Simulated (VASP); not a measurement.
# TeRu (F-43m) in VASP: single point with PBE

Aim: the single point of TeRu with PBE.

Everything below comes from runs of VASP 6.6.1. Logs are shortened: lines on timing, memory, paths and dates and some standing lists are left out, and cuts for length are marked.

## (1) The cell of the first run

The structure is cubic, space group F-43m (No. 216). Conventional cell: a = 5.892 Å, b = 5.892 Å, c = 5.892 Å, α = 90.00°, β = 90.00°, γ = 90.00°. Within 3.4 Å of Ru (site symmetry -43m) lie 4 Te at 2.55 Å. Within 3.4 Å of Te (site symmetry -43m) lie 4 Ru at 2.55 Å.

## (2) Single point, PBE (25.56 Å³/atom)

File INCAR:

```
SYSTEM = TeRu
PREC = Accurate ; ENCUT = 500
EDIFF = 1E-6 ; ISMEAR = 0
SIGMA = 0.05 ; LREAL = .FALSE.
LASPH = .TRUE. ; NELM = 120
ALGO = Normal ; ISIF = 2
LWAVE = .FALSE. ; LCHARG = .FALSE.
GGA = PE ; NBANDS = 17
GGA_COMPAT = .FALSE.
```

File KPOINTS:

```
Automatic mesh
0
G
  10 10 10
  0 0 0
```

File POSCAR:

```
TeRu
1.0
    0.0000000000      2.9457727881      2.9457727881
    2.9457727881      0.0000000000      2.9457727881
    2.9457727881      2.9457727881      0.0000000000
Ru Te
1 1
Direct
    0.0000000000      0.0000000000      0.0000000000
    0.2500000000      0.2500000000      0.2500000000
```

Potentials or basis: VASP PAW PBE potentials, release 64 (Ru_pv, Te).

Started as:

```bash
$ cat potpaw_PBE.64/Ru_pv/POTCAR potpaw_PBE.64/Te/POTCAR > POTCAR
$ mpirun -np 1 vasp_std > vasp.out
```

OUTCAR:

```text
SYSTEM = TeRu
   PREC = Accurate
   ENCUT = 500
   EDIFF = 1E-6
   ISMEAR = 0
   LREAL = .FALSE.
   LASPH = .TRUE.
   NELM = 120
   ISIF = 2
   GGA = PE

 ion  position               nearest neighbor table
   1  0.000  0.000  0.000-   2 2.55   2 2.55   2 2.55   2 2.55
   2  0.250  0.250  0.250-   1 2.55   1 2.55   1 2.55   1 2.55

  LATTYP: Found a face centered cubic cell.
 ALAT       =     5.8915455762

  Lattice vectors:

 A1 = (   0.0000000000,   2.9457727881,   2.9457727881)
 A2 = (   2.9457727881,   0.0000000000,   2.9457727881)
 A3 = (   2.9457727881,   2.9457727881,   0.0000000000)

Analysis of symmetry for initial positions (statically):
=====================================================================
 Subroutine PRICEL returns:
 Original cell was already a primitive cell.

 Routine SETGRP: Setting up the symmetry group for a
 face centered cubic supercell.

 Subroutine GETGRP returns: Found 24 space group operations
 (whereof 24 operations were pure point group operations)
 out of a pool of 48 trial point group operations.

The static configuration has the point symmetry T_d .

Analysis of symmetry for dynamics (positions and initial velocities):
=====================================================================
 Subroutine PRICEL returns:
 Original cell was already a primitive cell.

 Routine SETGRP: Setting up the symmetry group for a
 face centered cubic supercell.

 Subroutine GETGRP returns: Found 24 space group operations
 (whereof 24 operations were pure point group operations)
 out of a pool of 48 trial point group operations.

The dynamic configuration has the point symmetry T_d .

 Subroutine INISYM returns: Found 24 space group operations
 (whereof 24 operations are pure point group operations),
 and found     1 'primitive' translations

----------------------------------------------------------------------------------------

                                     Primitive cell

  volume of cell :      51.1243

  direct lattice vectors                    reciprocal lattice vectors
     0.000000000  2.945772788  2.945772788    -0.169734747  0.169734747  0.169734747
     2.945772788  0.000000000  2.945772788     0.169734747 -0.169734747  0.169734747
     2.945772788  2.945772788  0.000000000     0.169734747  0.169734747 -0.169734747

  length of vectors
     4.165951829  4.165951829  4.165951829     0.293989206  0.293989206  0.293989206

  position of ions in fractional coordinates (direct lattice)
     0.000000000  0.000000000  0.000000000
     0.250000000  0.250000000  0.250000000

  ion indices of the primitive-cell ions
   primitive index   ion index
                 1           1
                 2           2

----------------------------------------------------------------------------------------

 KPOINTS: Automatic mesh

Automatic generation of k-mesh.
 Grid dimensions read from file:
 generate k-points for:   10   10   10

 Generating k-lattice:

  Cartesian coordinates                     Fractional coordinates (reciprocal lattice)
    -0.016973475  0.016973475  0.016973475     0.100000000  0.000000000  0.000000000
     0.016973475 -0.016973475  0.016973475     0.000000000  0.100000000  0.000000000
     0.016973475  0.016973475 -0.016973475     0.000000000  0.000000000  0.100000000

  Length of vectors
     0.029398921  0.029398921  0.029398921

  Shift w.r.t. Gamma in fractional coordinates (k-lattice)
     0.000000000  0.000000000  0.000000000

 Subroutine IBZKPT returns following result:
 ===========================================

 Found     47 irreducible k-points:

 Following reciprocal coordinates:
            Coordinates               Weight
  0.000000  0.000000  0.000000      1.000000
  0.100000  0.000000  0.000000      8.000000
  0.200000  0.000000  0.000000      8.000000
  0.300000  0.000000  0.000000      8.000000
  0.400000  0.000000  0.000000      8.000000
  0.500000  0.000000  0.000000      4.000000
[... 16 lines left out ...]
  0.300000  0.300000  0.000000      6.000000
  0.400000  0.300000  0.000000     24.000000
 [... further k-points ...]
   k-points           NKPTS =     47   k-points in BZ     NKDIM =     47   number of bands    NBANDS=     17
   number of dos      NEDOS =    301   number of ions     NIONS =      2
   total plane-waves  NPLWV =  27000
   dimension x,y,z NGX =    30 NGY =   30 NGZ =   30
   dimension x,y,z NGXF=    60 NGYF=   60 NGZF=   60
   ions per type =               1   1
   NGX,Y,Z   is equivalent  to a cutoff of  11.97, 11.97, 11.97 a.u.
   NGXF,Y,Z  is equivalent  to a cutoff of  23.94, 23.94, 23.94 a.u.
 SYSTEM =  TeRu
   PREC   = accura    normal or accurate (medium, high low for compatibility)
   ISTART =      0    job   : 0-new  1-cont  2-samecut
   ICHARG =      2    charge: 1-file 2-atom 10-const
   ISPIN  =      1    spin polarized calculation?
   LNONCOLLINEAR =      F non collinear calculations
   LSORBIT =      F    spin-orbit coupling
   LASPH  =      T    aspherical Exc in radial PAW
   ENCUT  =  500.0 eV  36.75 Ry    6.06 a.u.   7.60  7.60  7.60*2*pi/ulx,y,z
   NELM   =    120;   NELMIN=  2; NELMDL= -5     # of ELM steps
   EDIFF  = 0.1E-05   stopping-criterion for ELM
   LREAL  =      F    real-space projection
   EDIFFG = 0.1E-04   stopping-criterion for IOM
   NSW    =      0    number of steps for IOM
   IBRION =     -1    ionic relax: 0-MD 1-quasi-New 2-CG
   NFREE  =      0    steps in history (QN), initial steepest desc. (CG)
   ISIF   =      2    stress and relaxation
   ISYM   =      2    0-nonsym 1-usesym 2-fastsym
   POTIM  = 0.5000    time-step for ionic-motion
   TEBEG  =    0.0;   TEEND  =   0.0 temperature during run
   PSTRESS=    0.0 pullay stress
   NELECT =      20.0000    total number of electrons
   NUPDOWN=      -1.0000    fix difference up-down
   EMIN   =  10.00;   EMAX   =-10.00  energy-range for DOS
   EFERMI =   0.00;   METHOD = LEGACY
   ISMEAR =     0;   SIGMA  =   0.05  broadening in eV -4-tet -1-fermi 0-gaus
   EFERMI_NEDOS =   21; number of points for ismear=-14 and -15
   IALGO  =     38    algorithm
   IMIX   =      4    mixing-type and parameters
     AMIX     =   0.40;   BMIX     =  1.00
     AMIX_MAG =   1.60;   BMIX_MAG =  1.00
  volume/ion in A,a.u.               =      25.56       172.50
  Fermi-wavevector in a.u.,A,eV,Ry     =   1.197316  2.262600 19.504856  1.433566
  Thomas-Fermi vector in A             =   2.333234
   LORBIT       =      0    0 simple, 1 ext, 2 COOP (PROOUT), +10 PAW based schemes
   GGA     = PE    functional components
   LHFCALC =     F    Hartree Fock is set to
   AEXX    =    0.0000 exact exchange contribution
   IVDW    =     0    specifies the selected vdW correction
   LEPSILON=     F    determine dielectric tensor
   LRPA    =     F    only Hartree local field effects (RPA)
 non-spin polarized calculation
 Gauss-broadening in eV      SIGMA  =   0.05
  energy-cutoff  :      500.00
  volume of cell :       51.12
 maximum number of plane-waves:      1315
   NGX = 15   NGY = 15   NGZ = 15

 number of electron      20.0000004 magnetization

 Free energy of the ion-electron system (eV)
  ---------------------------------------------------
  ext. energy  EPLUGINS =         0.00000000
  ---------------------------------------------------
  free energy    TOTEN  =       -11.69821021 eV

  energy without entropy =      -11.69576427  energy(sigma->0) =      -11.69698724

 E-fermi :   6.9390     XC(G=0): -10.1088

 val. band max:        6.9013547356   @ k =   0.5000   0.4000   0.0000
 cond. band min:       6.9547973002   @ k =   0.4000   0.4000   0.0000
 fundamental gap:      0.0534425646
 Fermi energy:         6.9389672883

 k-point     1 :       0.0000    0.0000    0.0000
  band No.  band energies     occupation
      1     -35.2288      2.00000
      2     -35.2288      2.00000
      3     -35.2288      2.00000
      4      -5.7681      2.00000
      5       2.7599      2.00000
      6       2.7599      2.00000
[... 9 lines left out ...]
     16      13.3546      0.00000
     17      17.1682      0.00000

 k-point     2 :       0.1000    0.0000    0.0000
  band No.  band energies     occupation
      1     -35.2302      2.00000
      2     -35.2290      2.00000
      3     -35.2290      2.00000
      4      -5.6960      2.00000
      5       2.6482      2.00000
      6       2.7956      2.00000
[... 9 lines left out ...]
     16      13.5565      0.00000
     17      17.3753      0.00000

 k-point     3 :       0.2000    0.0000    0.0000
  band No.  band energies     occupation
      1     -35.2336      2.00000
      2     -35.2296      2.00000
      3     -35.2296      2.00000
      4      -5.4989      2.00000
      5       2.3856      2.00000
      6       2.8846      2.00000
[... 9 lines left out ...]
     16      13.9753      0.00000
     17      17.2793      0.00000

 k-point     4 :       0.3000    0.0000    0.0000
  band No.  band energies     occupation
      1     -35.2380      2.00000
      2     -35.2303      2.00000
      3     -35.2303      2.00000
      4      -5.2367      2.00000
      5       2.1097      2.00000
      6       2.9818      2.00000
[... 9 lines left out ...]
     16      14.2840      0.00000
     17      17.2721      0.00000
[... 343 lines left out ...]
      1     -35.2378      2.00000
      2     -35.2324      2.00000
      3     -35.2303      2.00000
      4      -5.1470      2.00000
      5       2.1776      2.00000
      6       2.8658      2.00000
[... 9 lines left out ...]
     16      14.4502      0.00000
     17      16.8056      0.00000

 k-point    23 :       0.3000    0.3000    0.0000
  band No.  band energies     occupation
      1     -35.2383      2.00000
      2     -35.2322      2.00000
      3     -35.2322      2.00000
      4      -5.0558      2.00000
      5       1.8540      2.00000
      6       3.2495      2.00000
[... 9 lines left out ...]
     16      16.3145      0.00000
     17      16.3145      0.00000

 k-point    24 :       0.4000    0.3000    0.0000
  band No.  band energies     occupation
      1     -35.2404      2.00000
      2     -35.2331      2.00000
      3     -35.2328      2.00000
      4      -4.8726      2.00000
      5       1.7545      2.00000
      6       3.3219      2.00000
[... 9 lines left out ...]
     16      16.6352      0.00000
     17      17.9144      0.00000

 [... further k-points ...]

------------------------ aborting loop because EDIFF is reached ----------------------------------------

  FORCE on cell =-STRESS in cart. coord.  units (eV):
  Direction    XX          YY          ZZ          XY          YZ          ZX
  --------------------------------------------------------------------------------------
  -------------------------------------------------------------------------------------
  Total       -0.0650702     -0.0650702     -0.0650702     -0.0000000      0.0000000     -0.0000000
  in kB       -2.0392236     -2.0392236     -2.0392236     -0.0000000      0.0000000     -0.0000000
  external PRESSURE =      -2.0392236 kB  Pullay stress =       0.0000000 kB

 VOLUME and BASIS-vectors are now :
 -----------------------------------------------------------------------------
  energy-cutoff  :      500.00
  volume of cell :       51.12
      direct lattice vectors                 reciprocal lattice vectors
     0.000000000  2.945772788  2.945772788    -0.169734747  0.169734747  0.169734747
     2.945772788  0.000000000  2.945772788     0.169734747 -0.169734747  0.169734747
     2.945772788  2.945772788  0.000000000     0.169734747  0.169734747 -0.169734747

 POSITION                                       TOTAL-FORCE (eV/Angst)
 -----------------------------------------------------------------------------------
      0.00000      0.00000      0.00000         0.000000      0.000000      0.000000
      1.47289      1.47289      1.47289        -0.000000     -0.000000     -0.000000
 -----------------------------------------------------------------------------------
    total drift:                                0.000001      0.000001      0.000001

  FREE ENERGIE OF THE ION-ELECTRON SYSTEM (eV)
  ---------------------------------------------------
  free  energy   TOTEN  =       -11.6982102113 eV

  energy  without entropy=      -11.6957642668  energy(sigma->0) =      -11.69698724
```

Wall time 28 s (1 thread of Intel Xeon (Emerald Rapids), shared host); peak memory 0.19 GiB.

Results:

| Property | Result |
| --- | --- |
| Free energy | -11.6982 eV |
| Pressure | -0.2 GPa |
| Band gap on the k mesh | zero (bands 10 and 11 overlap by 3.29 eV) |

Caveat: spin-orbit coupling is left out, which moves the levels of the heavy elements.

The gap in the log of VASP goes by the Fermi energy; the results here count the filled bands.